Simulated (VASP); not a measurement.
# PbS (Fm-3m) in VASP: single point with PBE

Aim: the single point of PbS with PBE.

All numbers are computed with VASP 6.6.1; they aren't measurements. Logs are shortened: lines on timing, memory, paths and dates and some standing lists are left out, and cuts for length are marked.

## 1. The cell of the first run

Symmetry: Fm-3m, No. 225, cubic system. Conventional cell: a = 6.035 Å, b = 6.035 Å, c = 6.035 Å, α = 90.00°, β = 90.00°, γ = 90.00°. Pb (site symmetry m-3m) has 6 S at 3.02 Å within 4.0 Å. S (site symmetry m-3m) has 6 Pb at 3.02 Å within 4.0 Å.

## 2. Single point, PBE

INCAR reads:

```
SYSTEM = PbS
ALGO     = Normal         ! electronic algorithm
EDIFF    = 1E-6           ! SCF threshold, eV
ENCUT    = 500            ! plane-wave cutoff, eV
GGA      = PE             ! functional
GGA_COMPAT= .FALSE.      
ISIF     = 2              ! what is computed and relaxed
ISMEAR   = 0              ! smearing method
LASPH    = .TRUE.         ! aspherical terms in the spheres
LCHARG   = .FALSE.        ! write CHGCAR
LREAL    = .FALSE.        ! projectors in reciprocal space
LWAVE    = .FALSE.        ! write WAVECAR
NBANDS   = 17             ! bands
NELM     = 120            ! most SCF steps
PREC     = Accurate       ! precision mode
SIGMA    = 0.01           ! smearing width, eV
```

KPOINTS reads:

```
k-points
0
G
  6 6 6
  0 0 0
```

POSCAR reads:

```
PbS
1.0
    0.0000000000      3.0175639432      3.0175639432
    3.0175639432      0.0000000000      3.0175639432
    3.0175639432      3.0175639432      0.0000000000
Pb S
1 1
Direct
    0.0000000000      0.0000000000      0.0000000000
    0.5000000000      0.5000000000      0.5000000000
```

Potentials or basis: VASP PAW PBE potentials, release 64 (Pb_d, S).

Command:

```
cat potpaw_PBE.64/Pb_d/POTCAR potpaw_PBE.64/S/POTCAR > POTCAR
mpirun -np 1 vasp_std > vasp.out
```

OUTCAR:

```text
SYSTEM = PbS
   EDIFF = 1E-6
   ENCUT = 500
   GGA = PE
   ISIF = 2
   ISMEAR = 0
   LASPH = .TRUE.
   LREAL = .FALSE.
   NELM = 120
   PREC = Accurate

 ion  position               nearest neighbor table
   1  0.000  0.000  0.000-   2 3.02   2 3.02   2 3.02   2 3.02   2 3.02   2 3.02
   2  0.500  0.500  0.500-   1 3.02   1 3.02   1 3.02   1 3.02   1 3.02   1 3.02

  LATTYP: Found a face centered cubic cell.
 ALAT       =     6.0351278864

  Lattice vectors:

 A1 = (   0.0000000000,   3.0175639432,   3.0175639432)
 A2 = (   3.0175639432,   0.0000000000,   3.0175639432)
 A3 = (   3.0175639432,   3.0175639432,   0.0000000000)

Analysis of symmetry for initial positions (statically):
=====================================================================
 Subroutine PRICEL returns:
 Original cell was already a primitive cell.

 Routine SETGRP: Setting up the symmetry group for a
 face centered cubic supercell.

 Subroutine GETGRP returns: Found 48 space group operations
 (whereof 48 operations were pure point group operations)
 out of a pool of 48 trial point group operations.

The static configuration has the point symmetry O_h .

Analysis of symmetry for dynamics (positions and initial velocities):
=====================================================================
 Subroutine PRICEL returns:
 Original cell was already a primitive cell.

 Routine SETGRP: Setting up the symmetry group for a
 face centered cubic supercell.

 Subroutine GETGRP returns: Found 48 space group operations
 (whereof 48 operations were pure point group operations)
 out of a pool of 48 trial point group operations.

The dynamic configuration has the point symmetry O_h .

 Subroutine INISYM returns: Found 48 space group operations
 (whereof 48 operations are pure point group operations),
 and found     1 'primitive' translations

----------------------------------------------------------------------------------------

                                     Primitive cell

  volume of cell :      54.9540

  direct lattice vectors                    reciprocal lattice vectors
     0.000000000  3.017563943  3.017563943    -0.165696572  0.165696572  0.165696572
     3.017563943  0.000000000  3.017563943     0.165696572 -0.165696572  0.165696572
     3.017563943  3.017563943  0.000000000     0.165696572  0.165696572 -0.165696572

  length of vectors
     4.267479854  4.267479854  4.267479854     0.286994881  0.286994881  0.286994881

  position of ions in fractional coordinates (direct lattice)
     0.000000000  0.000000000  0.000000000
     0.500000000  0.500000000  0.500000000

  ion indices of the primitive-cell ions
   primitive index   ion index
                 1           1
                 2           2

----------------------------------------------------------------------------------------

 KPOINTS: k-points

Automatic generation of k-mesh.
 Grid dimensions read from file:
 generate k-points for:    6    6    6

 Generating k-lattice:

  Cartesian coordinates                     Fractional coordinates (reciprocal lattice)
    -0.027616095  0.027616095  0.027616095     0.166666667  0.000000000  0.000000000
     0.027616095 -0.027616095  0.027616095     0.000000000  0.166666667  0.000000000
     0.027616095  0.027616095 -0.027616095     0.000000000  0.000000000  0.166666667

  Length of vectors
     0.047832480  0.047832480  0.047832480

  Shift w.r.t. Gamma in fractional coordinates (k-lattice)
     0.000000000  0.000000000  0.000000000

 Subroutine IBZKPT returns following result:
 ===========================================

 Found     16 irreducible k-points:

 Following reciprocal coordinates:
            Coordinates               Weight
  0.000000  0.000000  0.000000      1.000000
  0.166667  0.000000  0.000000      8.000000
  0.333333  0.000000  0.000000      8.000000
  0.500000  0.000000  0.000000      4.000000
  0.166667  0.166667  0.000000      6.000000
  0.333333  0.166667  0.000000     24.000000
[... 8 lines left out ...]
 -0.333333  0.333333  0.166667     24.000000
 -0.333333  0.500000  0.166667     12.000000
   k-points           NKPTS =     16   k-points in BZ     NKDIM =     16   number of bands    NBANDS=     17
   number of dos      NEDOS =    301   number of ions     NIONS =      2
   total plane-waves  NPLWV =  32768
   dimension x,y,z NGX =    32 NGY =   32 NGZ =   32
   dimension x,y,z NGXF=    64 NGYF=   64 NGZF=   64
   ions per type =               1   1
   NGX,Y,Z   is equivalent  to a cutoff of  12.47, 12.47, 12.47 a.u.
   NGXF,Y,Z  is equivalent  to a cutoff of  24.93, 24.93, 24.93 a.u.
 SYSTEM =  PbS
   PREC   = accura    normal or accurate (medium, high low for compatibility)
   ISTART =      0    job   : 0-new  1-cont  2-samecut
   ICHARG =      2    charge: 1-file 2-atom 10-const
   ISPIN  =      1    spin polarized calculation?
   LNONCOLLINEAR =      F non collinear calculations
   LSORBIT =      F    spin-orbit coupling
   LASPH  =      T    aspherical Exc in radial PAW
   ENCUT  =  500.0 eV  36.75 Ry    6.06 a.u.   7.78  7.78  7.78*2*pi/ulx,y,z
   NELM   =    120;   NELMIN=  2; NELMDL= -5     # of ELM steps
   EDIFF  = 0.1E-05   stopping-criterion for ELM
   LREAL  =      F    real-space projection
   EDIFFG = 0.1E-04   stopping-criterion for IOM
   NSW    =      0    number of steps for IOM
   IBRION =     -1    ionic relax: 0-MD 1-quasi-New 2-CG
   NFREE  =      0    steps in history (QN), initial steepest desc. (CG)
   ISIF   =      2    stress and relaxation
   ISYM   =      2    0-nonsym 1-usesym 2-fastsym
   POTIM  = 0.5000    time-step for ionic-motion
   TEBEG  =    0.0;   TEEND  =   0.0 temperature during run
   PSTRESS=    0.0 pullay stress
   NELECT =      20.0000    total number of electrons
   NUPDOWN=      -1.0000    fix difference up-down
   EMIN   =  10.00;   EMAX   =-10.00  energy-range for DOS
   EFERMI =   0.00;   METHOD = LEGACY
   ISMEAR =     0;   SIGMA  =   0.01  broadening in eV -4-tet -1-fermi 0-gaus
   EFERMI_NEDOS =   21; number of points for ismear=-14 and -15
   IALGO  =     38    algorithm
   IMIX   =      4    mixing-type and parameters
     AMIX     =   0.40;   BMIX     =  1.00
     AMIX_MAG =   1.60;   BMIX_MAG =  1.00
  volume/ion in A,a.u.               =      27.48       185.42
  Fermi-wavevector in a.u.,A,eV,Ry     =   1.168831  2.208770 18.587812  1.366166
  Thomas-Fermi vector in A             =   2.305312
   LORBIT       =      0    0 simple, 1 ext, 2 COOP (PROOUT), +10 PAW based schemes
   GGA     = PE    functional components
   LHFCALC =     F    Hartree Fock is set to
   AEXX    =    0.0000 exact exchange contribution
   IVDW    =     0    specifies the selected vdW correction
   LEPSILON=     F    determine dielectric tensor
   LRPA    =     F    only Hartree local field effects (RPA)
 non-spin polarized calculation
 Gauss-broadening in eV      SIGMA  =   0.01
  energy-cutoff  :      500.00
  volume of cell :       54.95
 maximum number of plane-waves:      1411
   NGX = 15   NGY = 15   NGZ = 15

 number of electron      20.0000005 magnetization

 Free energy of the ion-electron system (eV)
  ---------------------------------------------------
  ext. energy  EPLUGINS =         0.00000000
  ---------------------------------------------------
  free energy    TOTEN  =        -8.76952611 eV

  energy without entropy =       -8.76952611  energy(sigma->0) =       -8.76952611

 E-fermi :   5.1495     XC(G=0):  -9.4409

 val. band max:        5.1041328810   @ k =   0.5000   0.0000   0.0000
 cond. band min:       5.6460431585   @ k =   0.5000   0.0000   0.0000
 fundamental gap:      0.5419102775
 Fermi energy:         5.1494749960

 k-point     1 :       0.0000    0.0000    0.0000
  band No.  band energies     occupation
      1     -11.5927      2.00000
      2     -11.5927      2.00000
      3     -11.5927      2.00000
      4     -11.5751      2.00000
      5     -11.5751      2.00000
      6      -7.9888      2.00000
[... 9 lines left out ...]
     16      12.0141      0.00000
     17      13.9559      0.00000

 k-point     2 :       0.1667    0.0000    0.0000
  band No.  band energies     occupation
      1     -11.5915      2.00000
      2     -11.5894      2.00000
      3     -11.5894      2.00000
      4     -11.5751      2.00000
      5     -11.5751      2.00000
      6      -7.7748      2.00000
[... 9 lines left out ...]
     16      12.5913      0.00000
     17      15.5808      0.00000

 k-point     3 :       0.3333    0.0000    0.0000
  band No.  band energies     occupation
      1     -11.5975      2.00000
      2     -11.5975      2.00000
      3     -11.5897      2.00000
      4     -11.5604      2.00000
      5     -11.5604      2.00000
      6      -7.2391      2.00000
[... 9 lines left out ...]
     16      13.9670      0.00000
     17      17.1363      0.00000

 k-point     4 :       0.5000    0.0000    0.0000
  band No.  band energies     occupation
      1     -11.6030      2.00000
      2     -11.6030      2.00000
      3     -11.5890      2.00000
      4     -11.5515      2.00000
      5     -11.5515      2.00000
      6      -6.8727      2.00000
[... 9 lines left out ...]
     16      15.3585      0.00000
     17      15.5988      0.00000
[... 183 lines left out ...]
      1     -11.6345      2.00000
      2     -11.5930      2.00000
      3     -11.5800      2.00000
      4     -11.5577      2.00000
      5     -11.5564      2.00000
      6      -6.8388      2.00000
[... 9 lines left out ...]
     16      15.7499      0.00000
     17      16.0019      0.00000

 k-point    15 :      -0.3333    0.3333    0.1667
  band No.  band energies     occupation
      1     -11.6426      2.00000
      2     -11.5853      2.00000
      3     -11.5740      2.00000
      4     -11.5732      2.00000
      5     -11.5487      2.00000
      6      -6.5862      2.00000
[... 9 lines left out ...]
     16      16.5618      0.00000
     17      16.8358      0.00000

 k-point    16 :      -0.3333    0.5000    0.1667
  band No.  band energies     occupation
      1     -11.6676      2.00000
      2     -11.5961      2.00000
      3     -11.5671      2.00000
      4     -11.5612      2.00000
      5     -11.5430      2.00000
      6      -6.4940      2.00000
[... 9 lines left out ...]
     16      16.8424      0.00000
     17      17.4470      0.00000

------------------------ aborting loop because EDIFF is reached ----------------------------------------

  FORCE on cell =-STRESS in cart. coord.  units (eV):
  Direction    XX          YY          ZZ          XY          YZ          ZX
  --------------------------------------------------------------------------------------
  -------------------------------------------------------------------------------------
  Total       -0.2601583     -0.2601583     -0.2601583      0.0000000      0.0000000      0.0000000
  in kB       -7.5848808     -7.5848808     -7.5848808      0.0000000      0.0000000      0.0000000
  external PRESSURE =      -7.5848808 kB  Pullay stress =       0.0000000 kB

 VOLUME and BASIS-vectors are now :
 -----------------------------------------------------------------------------
  energy-cutoff  :      500.00
  volume of cell :       54.95
      direct lattice vectors                 reciprocal lattice vectors
     0.000000000  3.017563943  3.017563943    -0.165696572  0.165696572  0.165696572
     3.017563943  0.000000000  3.017563943     0.165696572 -0.165696572  0.165696572
     3.017563943  3.017563943  0.000000000     0.165696572  0.165696572 -0.165696572

 POSITION                                       TOTAL-FORCE (eV/Angst)
 -----------------------------------------------------------------------------------
      0.00000      0.00000      0.00000         0.000000     -0.000000      0.000000
      3.01756      3.01756      3.01756        -0.000000      0.000000     -0.000000
 -----------------------------------------------------------------------------------
    total drift:                                0.000000     -0.000000     -0.000000

  FREE ENERGIE OF THE ION-ELECTRON SYSTEM (eV)
  ---------------------------------------------------
  free  energy   TOTEN  =        -8.7695261134 eV

  energy  without entropy=       -8.7695261134  energy(sigma->0) =       -8.76952611
```

It took 10 s on 1 thread of Intel Xeon 8481C, shared host; peak memory 0.17 GiB.

What came out:

```yaml
Free_energy: -8.7695 eV
Pressure: -0.8 GPa
Band_gap_on_the_k_mesh: 0.54 eV
```

Levels at points of the mesh, in eV from the valence-band top:
| k point | band 8 | band 9 | band 10 | band 11 | band 12 | band 13 |
| --- | --- | --- | --- | --- | --- | --- |
| (0.00, 0.00, 0.00) | -1.87 | -1.87 | -1.87 | 5.11 | 5.11 | 5.11 |
| (0.50, 0.00, 0.00) | -1.52 | -1.52 | 0.00 | 0.54 | 2.12 | 2.12 |
| (0.50, 0.50, 0.00) | -4.71 | -3.06 | -3.06 | 4.14 | 5.45 | 5.54 |

Caveat: spin-orbit coupling is left out, which moves the levels of the heavy elements. A k mesh can miss the band edges.
